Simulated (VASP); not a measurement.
Set up this calculation in VASP 6.6.1, as the native input.

| Item | Value |
| --- | --- |
| Task | relaxation of cell and atoms |
| Functional | PBE |
| Potentials or basis | VASP PAW PBE potentials, release 64 (Mg, O) |
| Cutoff | 600 eV |
| k mesh | 10 × 10 × 10 |
| Occupations | gaussian, width 0.01 eV |
| Spin | no spin polarisation |
| Target pressure | -1 GPa |
| Dipole correction | no |
| Further INCAR settings | ALGO = Normal; EDIFF = 1e-07; IBRION = 2; EDIFFG = -0.001; NSW = 80; ISIF = 3 |

The structure of MgO lies in POSCAR:

```
MgO
1.0
    0.0000000000      2.1269229054      2.1269229054
    2.1269229054      0.0000000000      2.1269229054
    2.1269229054      2.1269229054      0.0000000000
Mg O
1 1
Direct
    0.0000000000      0.0000000000      0.0000000000
    0.5000000000      0.5000000000      0.5000000000
```

The input as run:

INCAR

```
SYSTEM = MgO
PREC = Accurate
ENCUT = 600
EDIFF = 1E-7
ISMEAR = 0
SIGMA = 0.01
LREAL = .False.
LASPH = .True.
NELM = 120
ALGO = Normal
ISIF = 3
LWAVE = .False.
LCHARG = .False.
GGA = PE
IBRION = 2
NSW = 80
EDIFFG = -0.001
PSTRESS = -10.0
GGA_COMPAT = .False.
NELMIN = 4
```

KPOINTS

```
regular mesh
0
Gamma
  10 10 10
  0 0 0
```

Potentials or basis: VASP PAW PBE potentials, release 64 (Mg, O).

The run is started by

```sh
$ cat potpaw_PBE.64/Mg/POTCAR potpaw_PBE.64/O/POTCAR > POTCAR
$ mpirun -np 1 vasp_std > vasp.out
```

Results of the run:

| Property | Result |
| --- | --- |
| Pressure after relaxing | -1.0 GPa |
| Band gap on the k mesh | 4.44 eV |

Caveat: the relaxation stopped at its first step, so nothing moved; the cell is relaxed towards a set pressure, so the run minimises the enthalpy, not the energy.

It took 8 s on 1 thread of Intel(R) Xeon(R) Platinum 8259CL CPU @ 2.50GHz (Skylake/Cascade Lake) (shared host), peak memory 0.14 GiB.
